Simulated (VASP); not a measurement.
# Al8HRu8 (a cell with a defect) in VASP: single point with r2SCAN

Aim: the single point of Al8HRu8 (a cell with a defect) with r2SCAN.

All numbers are computed with VASP 6.6.1; they aren't measurements. Logs are shortened: lines on timing, memory, paths and dates and some standing lists are left out, and cuts for length are marked.

## Step 1: The cell of the first run

The cell holds a defect, 17 atoms: a = 6.007 Å, b = 6.007 Å, c = 6.007 Å, α = 90.00°, β = 90.00°, γ = 90.00°.

## Step 2: Single point, r2SCAN

POSCAR

```
Al8HRu8
1.0
    6.0068828200      0.0000000000      0.0000000000
    0.0000000000      6.0068828200      0.0000000000
    0.0000000000      0.0000000000      6.0068828200
Al Ru H
8 8 1
Direct
    0.0068659100     -0.0043502900     -0.0296945400
    0.0068701700     -0.0043608900      0.5301115700
    0.0024567100      0.5009142000     -0.0002940000
    0.0024591400      0.5009269500      0.5007265600
    0.5017899100      0.0002563300     -0.0004313500
    0.5017830800      0.0002479200      0.5008631400
    0.5004986100      0.5022174200      0.0074035800
    0.5005066700      0.5022139900      0.4930071500
    0.2467254900      0.2446844000      0.2502193000
    0.2569023000      0.2551343900      0.7502090300
    0.2484421300      0.7543723500      0.2502061300
    0.2590257000      0.7436024400      0.7502101000
    0.7500236400      0.2527492700      0.2502214000
    0.7478566700      0.2548911900      0.7502104700
    0.7580480300      0.7560956300      0.2502093900
    0.7476211700      0.7456960800      0.7502087700
   -0.0536500400      0.0562450100      0.2502737100
```

INCAR.step1

```
ALGO     = Normal         # electronic algorithm
EDIFF    = 1E-5           # SCF threshold, eV
ENCUT    = 440            # plane-wave cutoff, eV
GGA      = PE             # functional
GGA_COMPAT= False        
ISMEAR   = 1              # smearing method
LASPH    = True           # aspherical terms in the spheres
LCHARG   = False          # write CHGCAR
LREAL    = False          # projectors in reciprocal space
LWAVE    = True           # write WAVECAR
NBANDS   = 82             # bands
NELM     = 120            # most SCF steps
PREC     = Accurate       # precision mode
SIGMA    = 0.1            # smearing width, eV
```

INCAR.step2

```
ALGO     = Normal         # electronic algorithm
EDIFF    = 1E-6           # SCF threshold, eV
ENCUT    = 440            # plane-wave cutoff, eV
GGA_COMPAT= False        
ISIF     = 2              # what is computed and relaxed
ISMEAR   = 1              # smearing method
ISTART   = 1            
LASPH    = True           # aspherical terms in the spheres
LCHARG   = True           # write CHGCAR
LELF     = True           # ELF
LMIXTAU  = True         
LREAL    = False          # projectors in reciprocal space
LVHAR    = True         
LWAVE    = False          # write WAVECAR
METAGGA  = R2SCAN         # meta-GGA
NBANDS   = 82             # bands
NELM     = 120            # most SCF steps
PREC     = Accurate       # precision mode
SIGMA    = 0.1            # smearing width, eV
```

KPOINTS

```
k-points
0
Gamma
  3 3 3
```

Potentials or basis: VASP PAW PBE potentials, release 64 (Al, Ru_pv, H).

Run with:

```console
> cat potpaw_PBE.64/Al/POTCAR potpaw_PBE.64/Ru_pv/POTCAR potpaw_PBE.64/H/POTCAR > POTCAR
> cp INCAR.step1 INCAR
> mpirun -np 1 vasp_std > vasp.out
> cp INCAR.step2 INCAR
> mpirun -np 1 vasp_std > vasp.out
```

OUTCAR:

```text
EDIFF = 1E-6
   ENCUT = 440
   ISIF = 2
   ISMEAR = 1
   ISTART = 1
   LASPH = True
   LREAL = False
   METAGGA = R2SCAN
   NELM = 120
   PREC = Accurate

 ion  position               nearest neighbor table
   1  0.007  0.996  0.970-  17 1.76  12 2.52  16 2.54  10 2.54  14 2.57   2 2.64  11 2.65  15 2.67
                             9 2.67  13 2.76   3 2.98   5 2.98   5 3.04   3 3.04   2 3.36
   2  0.007  0.996  0.530-  17 1.76  12 2.52  16 2.54  10 2.54  14 2.57   1 2.64  11 2.65  15 2.67
                             9 2.67  13 2.76   4 2.98   6 2.98   6 3.04   4 3.04   1 3.36
   3  0.002  0.501  1.000-  12 2.60  16 2.60  10 2.60  11 2.60  14 2.60  15 2.60  13 2.60   9 2.61
                             1 2.98   7 2.99   4 3.00   4 3.01   7 3.02   1 3.04
   4  0.002  0.501  0.501-  12 2.60  16 2.60  10 2.60  11 2.60  14 2.60  15 2.60  13 2.60   9 2.61
                             2 2.98   8 2.99   3 3.00   3 3.01   8 3.02   2 3.04
   5  0.502  0.000  1.000-  12 2.60  10 2.60  16 2.60  11 2.60  14 2.60   9 2.60  15 2.61  13 2.61
                             1 2.98   7 2.99   6 3.00   6 3.01   7 3.02   1 3.04
   6  0.502  0.000  0.501-  12 2.60  10 2.60  16 2.60  11 2.60  14 2.60   9 2.60  15 2.61  13 2.61
                             2 2.98   8 2.99   5 3.00   5 3.01   8 3.02   2 3.04
   7  0.500  0.502  0.007-  12 2.57  13 2.57  11 2.59  16 2.59  10 2.59  14 2.61   9 2.62  15 2.62
                             8 2.92   5 2.99   3 2.99   3 3.02   5 3.02   8 3.09
   8  0.501  0.502  0.493-  12 2.57  13 2.57  11 2.59  16 2.59  10 2.59  14 2.61   9 2.62  15 2.62
                             7 2.92   6 2.99   4 2.99   4 3.02   6 3.02   7 3.09
   9  0.247  0.245  0.250-   6 2.60   5 2.60   3 2.61   4 2.61   8 2.62   7 2.62   2 2.67   1 2.67
                            11 2.95  13 2.98  10 3.00  10 3.00  13 3.02  11 3.06
  10  0.257  0.255  0.750-   1 2.54   2 2.54   7 2.59   8 2.59   6 2.60   5 2.60   4 2.60   3 2.60
                            12 2.93  14 2.95   9 3.00   9 3.00  14 3.06  12 3.07
  11  0.248  0.754  0.250-   7 2.59   8 2.59   5 2.60   6 2.60   3 2.60   4 2.60   2 2.65   1 2.65
                             9 2.95  15 2.95  12 3.00  12 3.00  15 3.06   9 3.06
  12  0.259  0.744  0.750-   2 2.52   1 2.52   7 2.57   8 2.57   4 2.60   6 2.60   3 2.60   5 2.60
                            10 2.93  16 2.93  11 3.00  11 3.00  16 3.07  10 3.07
  13  0.750  0.253  0.250-  17 1.67   8 2.57   7 2.57   3 2.60   4 2.60   5 2.61   6 2.61   2 2.76
                             1 2.76  15 2.98   9 2.98  14 3.00  14 3.00   9 3.02  15 3.02
  14  0.748  0.255  0.750-   1 2.57   2 2.57   5 2.60   6 2.60   3 2.60   4 2.60   8 2.61   7 2.61
                            16 2.95  10 2.95  13 3.00  13 3.00  10 3.06  16 3.06
  15  0.758  0.756  0.250-   3 2.60   4 2.60   5 2.61   6 2.61   8 2.62   7 2.62   2 2.67   1 2.67
                            11 2.95  13 2.98  16 3.00  16 3.00  13 3.02  11 3.06
  16  0.748  0.746  0.750-   2 2.54   1 2.54   7 2.59   8 2.59   4 2.60   3 2.60   6 2.60   5 2.60
                            12 2.93  14 2.95  15 3.00  15 3.00  14 3.06  12 3.07
  17  0.946  0.056  0.250-  13 1.67   2 1.76   1 1.76

  LATTYP: Found a simple cubic cell.
 ALAT       =     6.0068828200

  Lattice vectors:

 A1 = (   6.0068828200,   0.0000000000,   0.0000000000)
 A2 = (   0.0000000000,   6.0068828200,   0.0000000000)
 A3 = (   0.0000000000,   0.0000000000,   6.0068828200)

Analysis of symmetry for initial positions (statically):
=====================================================================
 Subroutine PRICEL returns:
 Original cell was already a primitive cell.

 Routine SETGRP: Setting up the symmetry group for a
 simple cubic supercell.

 Subroutine GETGRP returns: Found  1 space group operations
 (whereof  1 operations were pure point group operations)
 out of a pool of 48 trial point group operations.

The static configuration has the point symmetry C_1 .

Analysis of symmetry for dynamics (positions and initial velocities):
=====================================================================
 Subroutine PRICEL returns:
 Original cell was already a primitive cell.

 Routine SETGRP: Setting up the symmetry group for a
 simple cubic supercell.

 Subroutine GETGRP returns: Found  1 space group operations
 (whereof  1 operations were pure point group operations)
 out of a pool of 48 trial point group operations.

The dynamic configuration has the point symmetry C_1 .

 Subroutine INISYM returns: Found  1 space group operations
 (whereof  1 operations are pure point group operations),
 and found     1 'primitive' translations

----------------------------------------------------------------------------------------

                                     Primitive cell

  volume of cell :     216.7442

[... 67 lines left out ...]

 Subroutine IBZKPT returns following result:
 ===========================================

 Found     14 irreducible k-points:

 Following reciprocal coordinates:
            Coordinates               Weight
  0.000000  0.000000  0.000000      1.000000
  0.333333  0.000000  0.000000      2.000000
  0.000000  0.333333  0.000000      2.000000
  0.000000  0.000000  0.333333      2.000000
  0.333333  0.333333  0.000000      2.000000
  0.000000  0.333333  0.333333      2.000000
  0.333333  0.000000  0.333333      2.000000
 -0.333333  0.333333  0.000000      2.000000
 -0.333333  0.000000  0.333333      2.000000
  0.000000 -0.333333  0.333333      2.000000
  0.333333  0.333333  0.333333      2.000000
 -0.333333  0.333333  0.333333      2.000000
 -0.333333 -0.333333  0.333333      2.000000
  0.333333 -0.333333  0.333333      2.000000
   k-points           NKPTS =     14   k-points in BZ     NKDIM =     14   number of bands    NBANDS=     82
   number of dos      NEDOS =    301   number of ions     NIONS =     17
   total plane-waves  NPLWV =  74088
   dimension x,y,z NGX =    42 NGY =   42 NGZ =   42
   dimension x,y,z NGXF=    84 NGYF=   84 NGZF=   84
   ions per type =               8   8   1
   NGX,Y,Z   is equivalent  to a cutoff of  11.62, 11.62, 11.62 a.u.
   NGXF,Y,Z  is equivalent  to a cutoff of  23.25, 23.25, 23.25 a.u.
 SYSTEM =  unknown system
   PREC   = accura    normal or accurate (medium, high low for compatibility)
   ISTART =      1    job   : 0-new  1-cont  2-samecut
   ICHARG =      0    charge: 1-file 2-atom 10-const
   ISPIN  =      1    spin polarized calculation?
   LNONCOLLINEAR =      F non collinear calculations
   LSORBIT =      F    spin-orbit coupling
   LASPH  =      T    aspherical Exc in radial PAW
   ENCUT  =  440.0 eV  32.34 Ry    5.69 a.u.  10.27 10.27 10.27*2*pi/ulx,y,z
   NELM   =    120;   NELMIN=  2; NELMDL=  0     # of ELM steps
   EDIFF  = 0.1E-05   stopping-criterion for ELM
   LREAL  =      F    real-space projection
   EDIFFG = 0.1E-04   stopping-criterion for IOM
   NSW    =      0    number of steps for IOM
   IBRION =     -1    ionic relax: 0-MD 1-quasi-New 2-CG
   NFREE  =      0    steps in history (QN), initial steepest desc. (CG)
   ISIF   =      2    stress and relaxation
   ISYM   =      2    0-nonsym 1-usesym 2-fastsym
   POTIM  = 0.5000    time-step for ionic-motion
   TEBEG  =    0.0;   TEEND  =   0.0 temperature during run
   PSTRESS=    0.0 pullay stress
   NELECT =     137.0000    total number of electrons
   NUPDOWN=      -1.0000    fix difference up-down
   EMIN   =  10.00;   EMAX   =-10.00  energy-range for DOS
   EFERMI =   0.00;   METHOD = LEGACY
   ISMEAR =     1;   SIGMA  =   0.10  broadening in eV -4-tet -1-fermi 0-gaus
   EFERMI_NEDOS =   21; number of points for ismear=-14 and -15
   IALGO  =     38    algorithm
   IMIX   =      4    mixing-type and parameters
     AMIX     =   0.40;   BMIX     =  1.00
     AMIX_MAG =   1.60;   BMIX_MAG =  1.00
  volume/ion in A,a.u.               =      12.75        86.04
  Fermi-wavevector in a.u.,A,eV,Ry     =   1.404966  2.655001 26.856946  1.973930
  Thomas-Fermi vector in A             =   2.527475
   LORBIT       =      0    0 simple, 1 ext, 2 COOP (PROOUT), +10 PAW based schemes
   METAGGA = R2SCAN    functional components
   LHFCALC =     F    Hartree Fock is set to
   AEXX    =    0.0000 exact exchange contribution
   IVDW    =     0    specifies the selected vdW correction
   LEPSILON=     F    determine dielectric tensor
   LRPA    =     F    only Hartree local field effects (RPA)
 non-spin polarized calculation
 Methfessel and Paxton  Order N= 1 SIGMA  =   0.10
  energy-cutoff  :      440.00
  volume of cell :      216.74
 maximum number of plane-waves:      4556
 NGX is ok and might be reduce to    42

 number of electron     137.0000015 magnetization

 Free energy of the ion-electron system (eV)
  ---------------------------------------------------
  ext. energy  EPLUGINS =         0.00000000
  ---------------------------------------------------
  free energy    TOTEN  =      -271.74187270 eV

  energy without entropy =     -271.74069518  energy(sigma->0) =     -271.74148019

 E-fermi :  10.4341     XC(G=0): -13.5952

 val. band max:       10.4339909056   @ k =   0.0000   0.3333   0.0000
 cond. band min:      10.4342348838   @ k =   0.3333   0.0000   0.0000
 fundamental gap:      0.0002439782
 Fermi energy:        10.4341140351

 k-point     1 :       0.0000    0.0000    0.0000
  band No.  band energies     occupation
      1     -33.0051      2.00000
      2     -32.8232      2.00000
      3     -32.7843      2.00000
      4     -32.7537      2.00000
      5     -32.7481      2.00000
      6     -32.7406      2.00000
[... 1151 lines left out ...]
     79      15.4176      0.00000
     80      15.7491      0.00000
 [bands above 80 left out]

------------------------ aborting loop because EDIFF is reached ----------------------------------------

  FORCE on cell =-STRESS in cart. coord.  units (eV):
  Direction    XX          YY          ZZ          XY          YZ          ZX
  --------------------------------------------------------------------------------------
  -------------------------------------------------------------------------------------
  Total       -4.4544530     -4.4716116      0.6255500     -1.3258528     -0.0011302      0.0010132
  in kB      -32.9274032    -33.0542400      4.6240776     -9.8007296     -0.0083545      0.0074898
  external PRESSURE =     -20.4525219 kB  Pullay stress =       0.0000000 kB

 VOLUME and BASIS-vectors are now :
 -----------------------------------------------------------------------------
  energy-cutoff  :      440.00
  volume of cell :      216.74
      direct lattice vectors                 reciprocal lattice vectors
     6.006882820  0.000000000  0.000000000     0.166475696  0.000000000  0.000000000
     0.000000000  6.006882820  0.000000000     0.000000000  0.166475696  0.000000000
     0.000000000  0.000000000  6.006882820     0.000000000  0.000000000  0.166475696

 POSITION                                       TOTAL-FORCE (eV/Angst)
 -----------------------------------------------------------------------------------
      0.04124      5.98075      5.82851         0.003003      0.006131     -0.006704
      0.04127      5.98069      3.18432         0.003461      0.005624      0.010327
      0.01476      3.00893      6.00512        -0.002564      0.000370     -0.004216
      0.01477      3.00901      3.00781        -0.002541      0.000045      0.004006
      3.01419      0.00154      6.00429         0.000092      0.004934     -0.002075
      3.01415      0.00149      3.00863         0.000326      0.004986      0.001914
[... 9 lines left out ...]
      4.49087      4.47931      4.50642        -0.006362     -0.003623      0.000313
      5.68461      0.33786      1.50336        -0.044198      0.042980     -0.003574
 -----------------------------------------------------------------------------------
    total drift:                                0.004247     -0.000110      0.000091

  FREE ENERGIE OF THE ION-ELECTRON SYSTEM (eV)
  ---------------------------------------------------
  free  energy   TOTEN  =      -271.7418726956 eV

  energy  without entropy=     -271.7406951769  energy(sigma->0) =     -271.74148019
```

It took 24 min on 1 thread of Oxide Virtual Turin-like, shared host; peak memory 0.33 GiB.

Results:

```yaml
Free_energy: -271.7419 eV
Pressure: -2.0 GPa
Largest_force: 0.092 eV/Å
Band_gap_on_the_k_mesh: zero (an odd number of electrons rules out a gap without spin polarisation)
```

Forces in eV/Å, atoms in the order of the input:
```
Al   0.003  0.006 -0.007
Al   0.003  0.006  0.010
Al  -0.003  0.000 -0.004
Al  -0.003  0.000  0.004
Al   0.000  0.005 -0.002
Al   0.000  0.005  0.002
Al   0.004 -0.004  0.012
Al   0.003 -0.004 -0.011
Ru  -0.007 -0.018  0.000
Ru   0.005 -0.001  0.000
Ru  -0.020  0.019  0.000
Ru   0.003  0.000  0.000
Ru   0.062 -0.067  0.000
Ru  -0.014  0.012  0.000
Ru   0.012  0.001  0.000
Ru  -0.006 -0.004  0.000
H   -0.044  0.043 -0.004
```

Levels at points of the mesh, in eV from the Fermi level:
| k point | band 66 | band 67 | band 68 | band 69 | band 70 | band 71 |
| --- | --- | --- | --- | --- | --- | --- |
| (0.00, 0.00, 0.00) | 0.26 | 0.45 | 0.46 | 0.53 | 1.69 | 1.73 |

Caveat: the PAW data sets were made with another functional, which shifts forces and pressure a little.
